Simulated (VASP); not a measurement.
# GeSe (Pnma) in VASP: further runs

Aim: see how the results for GeSe move with the level of theory and the settings. Levels: PBE+D3(BJ), PBE+D4. Tasks: relaxation of cell and atoms, single point.

Everything below comes from runs of VASP 6.6.1. Logs are shortened: lines on timing, memory, paths and dates and some standing lists are left out, and cuts for length are marked.

## (1) The cell of the first run

The structure is orthorhombic, space group Pnma (No. 62). Conventional cell: a = 10.790 Å, b = 3.820 Å, c = 4.380 Å, α = 90.00°, β = 90.00°, γ = 90.00°. Ge (site symmetry m) has 6 Se at 2.54 to 3.38 Å and 2 Ge at 3.37 Å within 3.4 Å. Within 3.4 Å of Se (site symmetry m) lie 6 Ge at 2.54 to 3.38 Å.

## (2) Relaxation of cell and atoms, PBE+D3(BJ)

Contents of INCAR:

```
ALGO = Normal
EDIFF = 1E-7
EDIFFG = -0.005
ENCUT = 500
GGA = PE
GGA_COMPAT = F
IBRION = 2
ISIF = 3
ISMEAR = -1
IVDW = 12
LASPH = T
LCHARG = F
LREAL = F
LWAVE = F
NELM = 120
NELMIN = 4
NSW = 80
PREC = Accurate
SIGMA = 0.02
```

Contents of KPOINTS:

```
k-points
0
Gamma
  2 6 6
```

Contents of POSCAR:

```
GeSe
1.0
   10.7900000000      0.0000000000      0.0000000000
    0.0000000000      3.8200000000      0.0000000000
    0.0000000000      0.0000000000      4.3800000000
Ge Se
4 4
Direct
    0.1210000000      0.7500000000      0.8940000000
    0.6210000000      0.7500000000      0.6060000000
    0.3790000000      0.2500000000      0.3940000000
    0.8790000000      0.2500000000      0.1060000000
    0.8520000000      0.7500000000      0.4970000000
    0.3520000000      0.7500000000      0.0030000000
    0.6480000000      0.2500000000      0.9970000000
    0.1480000000      0.2500000000      0.5030000000
```

Potentials or basis: VASP PAW PBE potentials, release 64 (Ge_d, Se).

Run with:

```bash
$ cat potpaw_PBE.64/Ge_d/POTCAR potpaw_PBE.64/Se/POTCAR > POTCAR
$ mpirun -np 1 vasp_std > vasp.out
```

OUTCAR:

```text
EDIFF = 1E-7
   EDIFFG = -0.005
   ENCUT = 500
   GGA = PE
   IBRION = 2
   ISIF = 3
   ISMEAR = -1
   IVDW = 12
   LASPH = T
   LREAL = F
   NELM = 120
   NELMIN = 4
   NSW = 80
   PREC = Accurate
 IVDW          = 12

 ion  position               nearest neighbor table
   1  0.121  0.750  0.894-   6 2.54   8 2.58   8 2.58
   2  0.621  0.750  0.606-   5 2.54   7 2.58   7 2.58
   3  0.379  0.250  0.394-   8 2.54   6 2.58   6 2.58
   4  0.879  0.250  0.106-   7 2.54   5 2.58   5 2.58
   5  0.852  0.750  0.497-   2 2.54   4 2.58   4 2.58
   6  0.352  0.750  0.003-   1 2.54   3 2.58   3 2.58
   7  0.648  0.250  0.997-   4 2.54   2 2.58   2 2.58
   8  0.148  0.250  0.503-   3 2.54   1 2.58   1 2.58

  LATTYP: Found a simple orthorhombic cell.
 ALAT       =     3.8200000000
 B/A-ratio  =     1.1465968586
 C/A-ratio  =     2.8246073298

  Lattice vectors:

 A1 = (   0.0000000000,   3.8200000000,   0.0000000000)
 A2 = (   0.0000000000,   0.0000000000,   4.3800000000)
 A3 = (  10.7900000000,   0.0000000000,   0.0000000000)

Analysis of symmetry for initial positions (statically):
=====================================================================
 Subroutine PRICEL returns:
 Original cell was already a primitive cell.

 Routine SETGRP: Setting up the symmetry group for a
 simple orthorhombic supercell.

 Subroutine GETGRP returns: Found  8 space group operations
 (whereof  2 operations were pure point group operations)
 out of a pool of  8 trial point group operations.

The static configuration has the point symmetry S_2 .
 The point group associated with its full space group is D_2h.

Analysis of symmetry for dynamics (positions and initial velocities):
=====================================================================
 Subroutine PRICEL returns:
 Original cell was already a primitive cell.

 Routine SETGRP: Setting up the symmetry group for a
 simple orthorhombic supercell.

 Subroutine GETGRP returns: Found  8 space group operations
 (whereof  2 operations were pure point group operations)
 out of a pool of  8 trial point group operations.

The dynamic configuration has the point symmetry S_2 .
 The point group associated with its full space group is D_2h.

 Subroutine INISYM returns: Found  8 space group operations
 (whereof  2 operations are pure point group operations),
 and found     1 'primitive' translations

----------------------------------------------------------------------------------------

                                     Primitive cell

  volume of cell :     180.5340

  direct lattice vectors                    reciprocal lattice vectors
    10.790000000  0.000000000  0.000000000     0.092678406  0.000000000  0.000000000
     0.000000000  3.820000000  0.000000000     0.000000000  0.261780105  0.000000000
     0.000000000  0.000000000  4.380000000     0.000000000  0.000000000  0.228310502

  length of vectors
    10.790000000  3.820000000  4.380000000     0.092678406  0.261780105  0.228310502

  position of ions in fractional coordinates (direct lattice)
     0.121000000  0.750000000  0.894000000
     0.621000000  0.750000000  0.606000000
     0.379000000  0.250000000  0.394000000
     0.879000000  0.250000000  0.106000000
     0.852000000  0.750000000  0.497000000
     0.352000000  0.750000000  0.003000000
     0.648000000  0.250000000  0.997000000
     0.148000000  0.250000000  0.503000000

  ion indices of the primitive-cell ions
   primitive index   ion index
                 1           1
                 2           2
                 3           3
                 4           4
                 5           5
                 6           6
                 7           7
                 8           8

----------------------------------------------------------------------------------------

 KPOINTS: k-points

Automatic generation of k-mesh.
 Grid dimensions read from file:
 generate k-points for:    2    6    6

 Generating k-lattice:

  Cartesian coordinates                     Fractional coordinates (reciprocal lattice)
     0.046339203  0.000000000  0.000000000     0.500000000  0.000000000  0.000000000
     0.000000000  0.043630017  0.000000000     0.000000000  0.166666667  0.000000000
     0.000000000  0.000000000  0.038051750     0.000000000  0.000000000  0.166666667

  Length of vectors
     0.046339203  0.043630017  0.038051750

  Shift w.r.t. Gamma in fractional coordinates (k-lattice)
     0.000000000  0.000000000  0.000000000

 Subroutine IBZKPT returns following result:
 ===========================================

 Found     32 irreducible k-points:

 Following reciprocal coordinates:
            Coordinates               Weight
  0.000000  0.000000  0.000000      1.000000
  0.500000  0.000000  0.000000      1.000000
  0.000000  0.166667  0.000000      2.000000
  0.500000  0.166667  0.000000      2.000000
  0.000000  0.333333  0.000000      2.000000
  0.500000  0.333333  0.000000      2.000000
[... 16 lines left out ...]
  0.000000  0.500000  0.333333      2.000000
  0.500000  0.500000  0.333333      2.000000
 [... further k-points ...]
   k-points           NKPTS =     32   k-points in BZ     NKDIM =     32   number of bands    NBANDS=     48
   number of dos      NEDOS =    301   number of ions     NIONS =      8
   total plane-waves  NPLWV =  71680
   dimension x,y,z NGX =    80 NGY =   28 NGZ =   32
   dimension x,y,z NGXF=   160 NGYF=   56 NGZF=   64
   ions per type =               4   4
   NGX,Y,Z   is equivalent  to a cutoff of  12.33, 12.19, 12.15 a.u.
   NGXF,Y,Z  is equivalent  to a cutoff of  24.65, 24.37, 24.29 a.u.
 SYSTEM =  unknown system
   PREC   = accura    normal or accurate (medium, high low for compatibility)
   ISTART =      0    job   : 0-new  1-cont  2-samecut
   ICHARG =      2    charge: 1-file 2-atom 10-const
   ISPIN  =      1    spin polarized calculation?
   LNONCOLLINEAR =      F non collinear calculations
   LSORBIT =      F    spin-orbit coupling
   LASPH  =      T    aspherical Exc in radial PAW
   ENCUT  =  500.0 eV  36.75 Ry    6.06 a.u.  19.67  6.96  7.99*2*pi/ulx,y,z
   NELM   =    120;   NELMIN=  4; NELMDL= -5     # of ELM steps
   EDIFF  = 0.1E-06   stopping-criterion for ELM
   LREAL  =      F    real-space projection
   EDIFFG = -.5E-02   stopping-criterion for IOM
   NSW    =     80    number of steps for IOM
   IBRION =      2    ionic relax: 0-MD 1-quasi-New 2-CG
   NFREE  =      1    steps in history (QN), initial steepest desc. (CG)
   ISIF   =      3    stress and relaxation
   ISYM   =      2    0-nonsym 1-usesym 2-fastsym
   POTIM  = 0.5000    time-step for ionic-motion
   TEBEG  =    0.0;   TEEND  =   0.0 temperature during run
   PSTRESS=    0.0 pullay stress
   NELECT =      80.0000    total number of electrons
   NUPDOWN=      -1.0000    fix difference up-down
   EMIN   =  10.00;   EMAX   =-10.00  energy-range for DOS
   EFERMI =   0.00;   METHOD = LEGACY
   ISMEAR =    -1;   SIGMA  =   0.02  broadening in eV -4-tet -1-fermi 0-gaus
   EFERMI_NEDOS =   21; number of points for ismear=-14 and -15
   IALGO  =     38    algorithm
   IMIX   =      4    mixing-type and parameters
     AMIX     =   0.40;   BMIX     =  1.00
     AMIX_MAG =   1.60;   BMIX_MAG =  1.00
  volume/ion in A,a.u.               =      22.57       152.29
  Fermi-wavevector in a.u.,A,eV,Ry     =   1.248107  2.358580 21.194766  1.557771
  Thomas-Fermi vector in A             =   2.382209
   LORBIT       =      0    0 simple, 1 ext, 2 COOP (PROOUT), +10 PAW based schemes
   GGA     = PE    functional components
   LHFCALC =     F    Hartree Fock is set to
   AEXX    =    0.0000 exact exchange contribution
   IVDW    =    12    specifies the selected vdW correction
   LEPSILON=     F    determine dielectric tensor
   LRPA    =     F    only Hartree local field effects (RPA)
 conjugate gradient relaxation of ions
 non-spin polarized calculation
  energy-cutoff  :      500.00
  volume of cell :      180.53
 maximum number of plane-waves:      4628
 NGX is ok and might be reduce to    80

--------------------------------------- Ionic step        1  -------------------------------------------

 number of electron      80.0000030 magnetization

 Free energy of the ion-electron system (eV)
  ---------------------------------------------------
  ext. energy  EPLUGINS =         0.00000000
  ---------------------------------------------------
  free energy    TOTEN  =       -33.71785350 eV

  energy without entropy =      -33.71785350  energy(sigma->0) =      -33.71785350

 E-fermi :   4.8706     XC(G=0): -10.0190

 val. band max:        4.5496542408   @ k =   0.0000   0.0000   0.3333
 cond. band min:       5.1775396462   @ k =   0.0000   0.0000   0.0000
 fundamental gap:      0.6278854054
 Fermi energy:         4.8706463567

 k-point     1 :       0.0000    0.0000    0.0000
  band No.  band energies     occupation
      1     -20.0326      2.00000
      2     -20.0300      2.00000
      3     -20.0289      2.00000
      4     -20.0277      2.00000
      5     -20.0273      2.00000
      6     -20.0271      2.00000
[... 1213 lines left out ...]
     47       8.3848      0.00000
     48       8.3848      0.00000

 [... further k-points ...]

------------------------ aborting loop because EDIFF is reached ----------------------------------------

 Edisp (eV)   -2.87332

 E8    (eV) :    -1.2329

  FORCE on cell =-STRESS in cart. coord.  units (eV):
  Direction    XX          YY          ZZ          XY          YZ          ZX
  --------------------------------------------------------------------------------------
  -------------------------------------------------------------------------------------
  Total       4.45835     3.81663     3.13359     0.00000    -0.00000     0.00000
  in kB      39.56631    33.87126    27.80953     0.00000    -0.00000     0.00000
  external pressure =       33.75 kB  Pullay stress =        0.00 kB
[... 115 lines left out ...]
  FREE ENERGIE OF THE ION-ELECTRON SYSTEM (eV)
  ---------------------------------------------------
  free  energy   TOTEN  =       -36.6766015626 eV

  energy  without entropy=      -36.6766015609  energy(sigma->0) =      -36.67660156

[... ionic steps 4 to 31 ...]

--------------------------------------- Ionic step       32  -------------------------------------------

 number of electron      80.0000132 magnetization

------------------------ aborting loop because EDIFF is reached ----------------------------------------

 Edisp (eV)   -2.86145

 E8    (eV) :    -1.2299
[... 81 lines left out ...]
  energy  without entropy=      -36.6886097137  energy(sigma->0) =      -36.68860971

--------------------------------------- Ionic step       34  -------------------------------------------

 number of electron      80.0000132 magnetization

 Free energy of the ion-electron system (eV)
  ---------------------------------------------------
  ext. energy  EPLUGINS =         0.00000000
  ---------------------------------------------------
  free energy    TOTEN  =       -33.82741329 eV

  energy without entropy =      -33.82741329  energy(sigma->0) =      -33.82741329

 E-fermi :   4.4769     XC(G=0):  -9.8124

 val. band max:        4.1246677252   @ k =   0.0000   0.0000   0.3333
 cond. band min:       4.8173540887   @ k =   0.0000   0.0000   0.0000
 fundamental gap:      0.6926863635
 Fermi energy:         4.4768913766

 k-point     1 :       0.0000    0.0000    0.0000
  band No.  band energies     occupation
      1     -20.4547      2.00000
      2     -20.4530      2.00000
      3     -20.4521      2.00000
      4     -20.4510      2.00000
      5     -20.4506      2.00000
      6     -20.4504      2.00000
[... 1213 lines left out ...]
     47       7.9970      0.00000
     48       7.9970      0.00000

 [... further k-points ...]

------------------------ aborting loop because EDIFF is reached ----------------------------------------

 Edisp (eV)   -2.86121

 E8    (eV) :    -1.2298

  FORCE on cell =-STRESS in cart. coord.  units (eV):
  Direction    XX          YY          ZZ          XY          YZ          ZX
  --------------------------------------------------------------------------------------
  -------------------------------------------------------------------------------------
  Total      -0.00326    -0.02441    -0.00174     0.00000     0.00000     0.00000
  in kB      -0.02768    -0.20747    -0.01482     0.00000     0.00000     0.00000
  external pressure =       -0.08 kB  Pullay stress =        0.00 kB
[... 23 lines left out ...]
  FREE ENERGIE OF THE ION-ELECTRON SYSTEM (eV)
  ---------------------------------------------------
  free  energy   TOTEN  =       -36.6886229542 eV

  energy  without entropy=      -36.6886229533  energy(sigma->0) =      -36.68862295

 reached required accuracy - stopping structural energy minimisation
```

Wall time 37 min (1 thread of Intel Xeon 6975P-C (Granite Rapids), shared host); peak memory 0.4 GiB.

Results:

| Quantity | Value |
| --- | --- |
| Free energy | -36.6886 eV |
| Relaxed volume | 23.56 Å³/atom |
| Relaxed cell | a = 11.005 Å, b = 3.888 Å, c = 4.406 Å, α = 90.00°, β = 90.00°, γ = 90.00° |
| Space group after relaxing (to 0.1 Å) | Pnma (No. 62) |
| Energy gained by relaxing | 12.2 meV/atom |
| Ionic steps | 34 |
| Pressure after relaxing | 0.0 GPa |
| Largest force after relaxing | 0.004 eV/Å |
| Band gap on the k mesh | 0.69 eV (least direct gap 0.90 eV) |
| Dispersion energy per atom | -0.358 eV |

Forces in eV/Å, atoms in the order of the input:
```
Ge  -0.001  0.000 -0.004
Ge  -0.001  0.000  0.004
Ge   0.001  0.000 -0.004
Ge   0.001  0.000  0.004
Se   0.002  0.000 -0.001
Se   0.002  0.000  0.001
Se  -0.002  0.000 -0.001
Se  -0.002  0.000  0.001
```

Step by step:
```csv
step,energy change (eV),largest force (eV/Å),pressure (GPa),volume (Å³)
1,0.0000,0.2359,3.37,180.53
2,-0.0407,0.3059,-2.43,193.24
3,-0.0854,0.1487,-0.09,187.94
4,-0.0855,0.1444,-0.02,187.79
5,-0.0901,0.0990,0.00,187.96
6,-0.0924,0.0582,0.04,188.17
7,-0.0925,0.0560,0.07,188.20
8,-0.0938,0.0387,-0.05,188.58
9,-0.0941,0.0350,-0.14,188.86
10,-0.0950,0.0467,0.09,188.42
11,-0.0950,0.0507,0.18,188.27
12,-0.0956,0.0426,0.14,188.33
13,-0.0964,0.0242,0.08,188.47
14,-0.0957,0.0237,-0.04,188.75
15,-0.0965,0.0157,0.04,188.55
16,-0.0967,0.0132,-0.01,188.66
17,-0.0967,0.0112,-0.09,188.82
18,-0.0969,0.0119,-0.09,188.75
19,-0.0970,0.0146,-0.01,188.54
20,-0.0971,0.0160,0.02,188.44
21,-0.0971,0.0125,0.01,188.46
22,-0.0972,0.0101,-0.02,188.49
23,-0.0972,0.0090,0.01,188.41
24,-0.0972,0.0088,0.06,188.30
25,-0.0973,0.0091,0.04,188.33
26,-0.0973,0.0114,0.02,188.39
27,-0.0973,0.0161,-0.03,188.49
28,-0.0974,0.0134,-0.02,188.48
29,-0.0974,0.0115,-0.02,188.48
30,-0.0974,0.0080,0.00,188.47
31,-0.0974,0.0064,0.01,188.47
32,-0.0974,0.0057,0.01,188.47
33,-0.0974,0.0056,0.01,188.46
34,-0.0974,0.0040,-0.01,188.51
```

Final structure:
```
Ge Se
1.0
    11.00452    0.00000    0.00000
     0.00000    3.88794    0.00000
     0.00000    0.00000    4.40605
Ge Se
4 4
Cartesian
  1.3700 2.9160 3.9222
  6.8723 2.9160 2.6869
  4.1323 0.9720 1.7191
  9.6345 0.9720 0.4839
  9.4075 2.9160 2.2037
  3.9052 2.9160 4.4054
  7.0993 0.9720 0.0007
  1.5970 0.9720 2.2024
```

Levels at points of the mesh, in eV from the valence-band top:
| k point | band 38 | band 39 | band 40 | band 41 | band 42 | band 43 |
| --- | --- | --- | --- | --- | --- | --- |
| (0.00, 0.00, 0.00) | -1.13 | -0.82 | -0.21 | 0.69 | 2.67 | 2.68 |
| (0.50, 0.00, 0.00) | -1.71 | -0.45 | -0.45 | 2.36 | 2.36 | 2.41 |
| (0.00, 0.50, 0.00) | -1.34 | -1.18 | -1.18 | 1.13 | 1.13 | 1.22 |
| (0.50, 0.50, 0.00) | -1.47 | -1.47 | -1.47 | 1.49 | 1.49 | 1.49 |
| (0.00, 0.00, 0.50) | -0.94 | -0.40 | -0.40 | 1.23 | 1.23 | 1.91 |
| (0.50, 0.00, 0.50) | -0.58 | -0.53 | -0.53 | 1.28 | 1.28 | 1.89 |
| (0.00, 0.50, 0.50) | -2.15 | -1.53 | -1.53 | 2.86 | 2.86 | 3.25 |
| (0.50, 0.50, 0.50) | -1.50 | -1.50 | -1.50 | 2.58 | 2.58 | 2.58 |

A k mesh can miss the band edges. Zero-point motion and thermal expansion aren't in these numbers.

(Continued in part 2 of 2.)
